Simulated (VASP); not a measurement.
**CoSi2: single point with PBEsol**

The system is CoSi2.

```
Co Si
1.0
     0.00000    2.65624    2.65624
     2.65624    0.00000    2.65624
     2.65624    2.65624    0.00000
Co Si
1 2
Direct
  0.00000 0.00000 0.00000
  0.25000 0.25000 0.25000
  0.75000 0.75000 0.75000
```

```yaml
Program: VASP 6.6.1
Task: single point
Functional: PBEsol
Potentials_or_basis: VASP PAW PBE potentials, release 64 (Co, Si)
Cutoff: 520 eV
k_mesh: 14 × 14 × 14
Occupations: gaussian, width 0.1 eV
Spin: no spin polarisation
```

```
Pressure               : 0.1 GPa
Band gap on the k mesh : zero (an odd number of electrons rules out a gap without spin polarisation)
```

Levels at points of the mesh, in eV from the Fermi level:
| k point | band 7 | band 8 | band 9 | band 10 | band 11 | band 12 |
| --- | --- | --- | --- | --- | --- | --- |
| (0.00, 0.00, 0.00) | 1.02 | 3.42 | 3.42 | 3.42 | 3.51 | 3.51 |
| (0.50, 0.00, 0.00) | -1.72 | -0.49 | -0.49 | 2.72 | 3.48 | 3.48 |
| (0.50, 0.50, 0.00) | -2.06 | -2.02 | -1.40 | 1.67 | 2.87 | 8.60 |

Run time: 42 s on 1 thread of AMD EPYC 9R14 (Zen 4) (shared host), peak memory 0.16 GiB.

Caveat: the PAW data sets were made with another functional, which shifts forces and pressure a little; the run has no spin polarisation. Spin polarisation is off, so any magnetic state and its effect on volume and gap are missing.
